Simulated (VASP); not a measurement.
# Ga7As (R-3m) in VASP: single point with PBE

Aim: the single point of Ga7As with PBE.

All numbers are computed with VASP 6.6.1; they aren't measurements. Logs are shortened: lines on timing, memory, paths and dates and some standing lists are left out, and cuts for length are marked.

## Step 1: The cell of the first run

The structure is trigonal, space group R-3m (No. 166). Conventional cell: a = 8.414 Å, b = 8.414 Å, c = 8.068 Å, α = 90.00°, β = 90.00°, γ = 120.00°. Within 3.5 Å of Ga (site symmetry 2) lie 7 Ga at 2.69 to 3.12 Å and 1 As at 2.78 Å. Within 4.1 Å of Ga (site symmetry -3m) lie 12 Ga at 3.12 Å and 2 As at 4.03 Å. As (site symmetry -3m) has 6 Ga at 2.78 Å within 3.7 Å.

The cell was generated, and may not be a known phase.

## Step 2: Single point, PBE

Contents of INCAR:

```
SYSTEM = Ga7As
PREC = Accurate
ENCUT = 500
EDIFF = 1E-6
ISMEAR = 0
SIGMA = 0.2
LREAL = .False.
LASPH = .True.
NELM = 120
ALGO = Normal
ISIF = 2
LWAVE = .False.
LCHARG = .True.
GGA = PE
LELF = .True.
LVHAR = .True.
NBANDS = 58
GGA_COMPAT = .False.
```

Contents of KPOINTS:

```
regular mesh
0
Gamma
  3 3 3
  0 0 0
```

Contents of POSCAR:

```
Ga7As
1.0
    4.2068752379      2.4288405510      2.6892391710
   -4.2068752379      2.4288405510      2.6892391710
    0.0000000000     -4.8576811021      2.6892391710
Ga As
7 1
Direct
    0.1701709509      0.8298290491      0.5000000000
    0.5000000000      0.1701709509      0.8298290491
    0.8298290491      0.5000000000      0.1701709509
    0.8298290491      0.1701709509      0.5000000000
    0.5000000000      0.8298290491      0.1701709509
    0.1701709509      0.5000000000      0.8298290491
    0.0000000000      0.0000000000      0.0000000000
    0.5000000000      0.5000000000      0.5000000000
```

Potentials or basis: VASP PAW PBE potentials, release 64 (Ga_d, As).

Started as:

```console
$ cat potpaw_PBE.64/Ga_d/POTCAR potpaw_PBE.64/As/POTCAR > POTCAR
$ mpirun -np 1 vasp_std > vasp.out
```

OUTCAR:

```text
SYSTEM = Ga7As
   PREC = Accurate
   ENCUT = 500
   EDIFF = 1E-6
   ISMEAR = 0
   LREAL = .False.
   LASPH = .True.
   NELM = 120
   ISIF = 2
   GGA = PE

 ion  position               nearest neighbor table
   1  0.170  0.830  0.500-   2 2.69   3 2.69   5 2.78   6 2.78   8 2.78   4 2.86
   2  0.500  0.170  0.830-   1 2.69   3 2.69   4 2.78   8 2.78   6 2.78   5 2.86
   3  0.830  0.500  0.170-   1 2.69   2 2.69   4 2.78   8 2.78   5 2.78   6 2.86
   4  0.830  0.170  0.500-   5 2.69   6 2.69   2 2.78   3 2.78   8 2.78   1 2.86
   5  0.500  0.830  0.170-   4 2.69   6 2.69   1 2.78   8 2.78   3 2.78   2 2.86
   6  0.170  0.500  0.830-   4 2.69   5 2.69   1 2.78   8 2.78   2 2.78   3 2.86
   7  0.000  0.000  0.000-
   8  0.500  0.500  0.500-   2 2.78   3 2.78   5 2.78   6 2.78   1 2.78   4 2.78

  LATTYP: Found a trigonal (rhomboedric) cell.
 ALAT       =     5.5523934486
 COS(alpha) =    -0.1481239973

  Lattice vectors:

 A1 = (   4.2068752379,   2.4288405510,   2.6892391710)
 A2 = (  -4.2068752379,   2.4288405510,   2.6892391710)
 A3 = (   0.0000000000,  -4.8576811021,   2.6892391710)

Analysis of symmetry for initial positions (statically):
=====================================================================
 Subroutine PRICEL returns:
 Original cell was already a primitive cell.

 Routine SETGRP: Setting up the symmetry group for a
 trigonal (rhombohedral) supercell.

 Subroutine GETGRP returns: Found 12 space group operations
 (whereof 12 operations were pure point group operations)
 out of a pool of 12 trial point group operations.

The static configuration has the point symmetry D_3d.

Analysis of symmetry for dynamics (positions and initial velocities):
=====================================================================
 Subroutine PRICEL returns:
 Original cell was already a primitive cell.

 Routine SETGRP: Setting up the symmetry group for a
 trigonal (rhombohedral) supercell.

 Subroutine GETGRP returns: Found 12 space group operations
 (whereof 12 operations were pure point group operations)
 out of a pool of 12 trial point group operations.

The dynamic configuration has the point symmetry D_3d.

 Subroutine INISYM returns: Found 12 space group operations
 (whereof 12 operations are pure point group operations),
 and found     1 'primitive' translations

----------------------------------------------------------------------------------------

                                     Primitive cell

  volume of cell :     164.8691

  direct lattice vectors                    reciprocal lattice vectors
     4.206875238  2.428840551  2.689239171     0.118853061  0.068619847  0.123950795
    -4.206875238  2.428840551  2.689239171    -0.118853061  0.068619847  0.123950795
     0.000000000 -4.857681102  2.689239171     0.000000000 -0.137239694  0.123950795

  length of vectors
     5.552393449  5.552393449  5.552393449     0.184928454  0.184928454  0.184928454

  position of ions in fractional coordinates (direct lattice)
     0.170170951  0.829829049  0.500000000
     0.500000000  0.170170951  0.829829049
     0.829829049  0.500000000  0.170170951
     0.829829049  0.170170951  0.500000000
     0.500000000  0.829829049  0.170170951
     0.170170951  0.500000000  0.829829049
     0.000000000  0.000000000  0.000000000
     0.500000000  0.500000000  0.500000000

  ion indices of the primitive-cell ions
   primitive index   ion index
                 1           1
                 2           2
                 3           3
                 4           4
                 5           5
                 6           6
                 7           7
                 8           8

----------------------------------------------------------------------------------------

 KPOINTS: regular mesh

Automatic generation of k-mesh.
 Grid dimensions read from file:
 generate k-points for:    3    3    3

 Generating k-lattice:

  Cartesian coordinates                     Fractional coordinates (reciprocal lattice)
     0.039617687  0.022873282  0.041316932     0.333333333  0.000000000 -0.000000000
    -0.039617687  0.022873282  0.041316932     0.000000000  0.333333333 -0.000000000
     0.000000000 -0.045746565  0.041316932    -0.000000000 -0.000000000  0.333333333

  Length of vectors
     0.061642818  0.061642818  0.061642818

  Shift w.r.t. Gamma in fractional coordinates (k-lattice)
     0.000000000  0.000000000  0.000000000

 Subroutine IBZKPT returns following result:
 ===========================================

 Found      6 irreducible k-points:

 Following reciprocal coordinates:
            Coordinates               Weight
  0.000000  0.000000  0.000000      1.000000
  0.333333 -0.000000 -0.000000      6.000000
  0.333333  0.333333 -0.000000      6.000000
 -0.333333  0.333333  0.000000      6.000000
  0.333333  0.333333  0.333333      2.000000
 -0.333333  0.333333  0.333333      6.000000
   k-points           NKPTS =      6   k-points in BZ     NKDIM =      6   number of bands    NBANDS=     58
   number of dos      NEDOS =    301   number of ions     NIONS =      8
   total plane-waves  NPLWV =  64000
   dimension x,y,z NGX =    40 NGY =   40 NGZ =   40
   dimension x,y,z NGXF=    80 NGYF=   80 NGZF=   80
   ions per type =               7   1
   NGX,Y,Z   is equivalent  to a cutoff of  11.98, 11.98, 11.98 a.u.
   NGXF,Y,Z  is equivalent  to a cutoff of  23.95, 23.95, 23.95 a.u.
 SYSTEM =  Ga7As
   PREC   = accura    normal or accurate (medium, high low for compatibility)
   ISTART =      0    job   : 0-new  1-cont  2-samecut
   ICHARG =      2    charge: 1-file 2-atom 10-const
   ISPIN  =      1    spin polarized calculation?
   LNONCOLLINEAR =      F non collinear calculations
   LSORBIT =      F    spin-orbit coupling
   LASPH  =      T    aspherical Exc in radial PAW
   ENCUT  =  500.0 eV  36.75 Ry    6.06 a.u.  10.12 10.12 10.12*2*pi/ulx,y,z
   NELM   =    120;   NELMIN=  2; NELMDL= -5     # of ELM steps
   EDIFF  = 0.1E-05   stopping-criterion for ELM
   LREAL  =      F    real-space projection
   EDIFFG = 0.1E-04   stopping-criterion for IOM
   NSW    =      0    number of steps for IOM
   IBRION =     -1    ionic relax: 0-MD 1-quasi-New 2-CG
   NFREE  =      0    steps in history (QN), initial steepest desc. (CG)
   ISIF   =      2    stress and relaxation
   ISYM   =      2    0-nonsym 1-usesym 2-fastsym
   POTIM  = 0.5000    time-step for ionic-motion
   TEBEG  =    0.0;   TEEND  =   0.0 temperature during run
   PSTRESS=    0.0 pullay stress
   NELECT =      96.0000    total number of electrons
   NUPDOWN=      -1.0000    fix difference up-down
   EMIN   =  10.00;   EMAX   =-10.00  energy-range for DOS
   EFERMI =   0.00;   METHOD = LEGACY
   ISMEAR =     0;   SIGMA  =   0.20  broadening in eV -4-tet -1-fermi 0-gaus
   EFERMI_NEDOS =   21; number of points for ismear=-14 and -15
   IALGO  =     38    algorithm
   IMIX   =      4    mixing-type and parameters
     AMIX     =   0.40;   BMIX     =  1.00
     AMIX_MAG =   1.60;   BMIX_MAG =  1.00
  volume/ion in A,a.u.               =      20.61       139.07
  Fermi-wavevector in a.u.,A,eV,Ry     =   1.367053  2.583356 25.427043  1.868835
  Thomas-Fermi vector in A             =   2.493140
   LORBIT       =      0    0 simple, 1 ext, 2 COOP (PROOUT), +10 PAW based schemes
   GGA     = PE    functional components
   LHFCALC =     F    Hartree Fock is set to
   AEXX    =    0.0000 exact exchange contribution
   IVDW    =     0    specifies the selected vdW correction
   LEPSILON=     F    determine dielectric tensor
   LRPA    =     F    only Hartree local field effects (RPA)
 non-spin polarized calculation
 Gauss-broadening in eV      SIGMA  =   0.20
  energy-cutoff  :      500.00
  volume of cell :      164.87
 maximum number of plane-waves:      4210
   NGX = 21   NGY = 21   NGZ = 21

 number of electron      96.0000002 magnetization

 Free energy of the ion-electron system (eV)
  ---------------------------------------------------
  ext. energy  EPLUGINS =         0.00000000
  ---------------------------------------------------
  free energy    TOTEN  =       -23.97768521 eV

  energy without entropy =      -23.91064148  energy(sigma->0) =      -23.94416335

 E-fermi :   4.6520     XC(G=0): -10.4668

 val. band max:        4.6152341364   @ k =   0.3333   0.3333  -0.0000
 cond. band min:       4.8484717617   @ k =   0.3333   0.3333  -0.0000
 fundamental gap:      0.2332376253
 Fermi energy:         4.6519654202

 k-point     1 :       0.0000    0.0000    0.0000
  band No.  band energies     occupation
      1     -10.3931      2.00000
      2     -10.2756      2.00000
      3     -10.2601      2.00000
      4     -10.2398      2.00000
      5     -10.2314      2.00000
      6     -10.2231      2.00000
[... 50 lines left out ...]
     57       8.9003      0.00000
     58       9.0357      0.00000

 k-point     2 :       0.3333   -0.0000   -0.0000
  band No.  band energies     occupation
      1     -10.3380      2.00000
      2     -10.2615      2.00000
      3     -10.2479      2.00000
      4     -10.2441      2.00000
      5     -10.2379      2.00000
      6     -10.2305      2.00000
[... 50 lines left out ...]
     57       9.9419      0.00000
     58      10.5503      0.00000

 k-point     3 :       0.3333    0.3333   -0.0000
  band No.  band energies     occupation
      1     -10.3064      2.00000
      2     -10.2989      2.00000
      3     -10.2665      2.00000
      4     -10.2565      2.00000
      5     -10.2399      2.00000
      6     -10.2335      2.00000
[... 50 lines left out ...]
     57       8.9775      0.00000
     58      10.0768      0.00000

 k-point     4 :      -0.3333    0.3333    0.0000
  band No.  band energies     occupation
      1     -10.3687      2.00000
      2     -10.3109      2.00000
      3     -10.2700      2.00000
      4     -10.2508      2.00000
      5     -10.2346      2.00000
      6     -10.2306      2.00000
[... 50 lines left out ...]
     57       8.8265      0.00000
     58       9.4847      0.00000

 k-point     5 :       0.3333    0.3333    0.3333
  band No.  band energies     occupation
      1     -10.3405      2.00000
      2     -10.3405      2.00000
      3     -10.2853      2.00000
      4     -10.2671      2.00000
      5     -10.2671      2.00000
      6     -10.2400      2.00000
[... 50 lines left out ...]
     57       9.0754      0.00000
     58       9.0754      0.00000

 k-point     6 :      -0.3333    0.3333    0.3333
  band No.  band energies     occupation
      1     -10.3182      2.00000
      2     -10.2888      2.00000
      3     -10.2788      2.00000
      4     -10.2630      2.00000
      5     -10.2560      2.00000
      6     -10.2387      2.00000
[... 50 lines left out ...]
     57       9.2324      0.00000
     58       9.6151      0.00000

------------------------ aborting loop because EDIFF is reached ----------------------------------------

  FORCE on cell =-STRESS in cart. coord.  units (eV):
  Direction    XX          YY          ZZ          XY          YZ          ZX
  --------------------------------------------------------------------------------------
  -------------------------------------------------------------------------------------
  Total        0.6259685      0.6259685      0.1530916      0.0000000     -0.0000000      0.0000000
  in kB        6.0830830      6.0830830      1.4877253      0.0000000     -0.0000000      0.0000000
  external PRESSURE =       4.5512971 kB  Pullay stress =       0.0000000 kB

 VOLUME and BASIS-vectors are now :
 -----------------------------------------------------------------------------
  energy-cutoff  :      500.00
  volume of cell :      164.87
      direct lattice vectors                 reciprocal lattice vectors
     4.206875238  2.428840551  2.689239171     0.118853061  0.068619847  0.123950795
    -4.206875238  2.428840551  2.689239171    -0.118853061  0.068619847  0.123950795
     0.000000000 -4.857681102  2.689239171     0.000000000 -0.137239694  0.123950795

 POSITION                                       TOTAL-FORCE (eV/Angst)
 -----------------------------------------------------------------------------------
     -2.77510     -0.00000      4.03386        -0.003706      0.000000      0.000000
      1.38755     -2.40331      4.03386         0.001853     -0.003209     -0.000000
      1.38755      2.40331      4.03386         0.001853      0.003209     -0.000000
      2.77510     -0.00000      4.03386         0.003706      0.000000     -0.000000
     -1.38755      2.40331      4.03386        -0.001853      0.003209     -0.000000
     -1.38755     -2.40331      4.03386        -0.001853     -0.003209     -0.000000
      0.00000      0.00000      0.00000         0.000000      0.000000     -0.000000
      0.00000     -0.00000      4.03386         0.000000     -0.000000     -0.000000
 -----------------------------------------------------------------------------------
    total drift:                                0.000000      0.000000     -0.000000

  FREE ENERGIE OF THE ION-ELECTRON SYSTEM (eV)
  ---------------------------------------------------
  free  energy   TOTEN  =       -23.9776852148 eV

  energy  without entropy=      -23.9106414778  energy(sigma->0) =      -23.94416335
```

It took 70 s on 1 thread of Intel Xeon 8481C, shared host; peak memory 0.25 GiB.

What came out:

- Free energy: -23.9777 eV
- Pressure: 0.5 GPa
- Largest force: 0.004 eV/Å
- Band gap on the k mesh: zero (bands 48 and 49 overlap by 0.96 eV)

Forces on the atoms (eV/Å):
```
Ga  -0.004  0.000  0.000
Ga   0.002 -0.003  0.000
Ga   0.002  0.003  0.000
Ga   0.004  0.000  0.000
Ga  -0.002  0.003  0.000
Ga  -0.002 -0.003  0.000
Ga   0.000  0.000  0.000
As   0.000  0.000  0.000
```

Caveat: the k points lie up to 0.39 Å⁻¹ apart, too coarse for converged energies and pressures of a metal.

The gap in the log of VASP goes by the Fermi energy; the results here count the filled bands.